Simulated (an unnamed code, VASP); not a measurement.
SnTeSe: VASP beside the unnamed code

```xyz
3
Lattice="3.9915 0.0000 0.0000 -1.9958 3.4568 0.0000 0.0000 0.0000 30.3373" Properties=species:S:1:pos:R:3 pbc="T T T"
Sn    0.0000    0.0000    9.0786
Se    0.0000    2.3045   10.6152
Te    1.9958    1.1523    7.3062
```

Alike in both runs: task single point; functional PBE; k mesh 12 × 12 × 1; occupations fermi-dirac, width 0.02 eV; no spin polarisation.

```csv
,VASP,unnamed code
version,VASP 6.6.1,unnamed code
potentials or method,"VASP PAW PBE potentials, release 64 (Sn_d, Se, Te)","plane waves, PAW"
plane-wave cutoff (eV),520,420
valence electrons in the cell,26,46
```

```csv
,VASP,unnamed code,unnamed code less VASP
rms of the force components (eV/Å),0.166,0.160,-0.0066
```

Atom by atom the forces differ by 0.007 eV/Å (rms over components). With one functional, cell and mesh, what is left measures potentials, basis and numerics. VASP's potentials hold 26 valence electrons a cell and the unnamed code's 46, so a difference there can come from the potentials and not from the codes.

Spin-orbit coupling is off throughout.

How long it took:

- unnamed code: 15 s of wall time on 2 threads of an Arm Neoverse V1, started by `dft run input.yaml --threads 2 --pin off --max-ram 2764MiB --backend cpu --events-out ev --progress --plain --runs-dir out`.

Each run was timed once on a shared host, so it is rough. A time includes anything else that the run computed. The unnamed code was a development build.
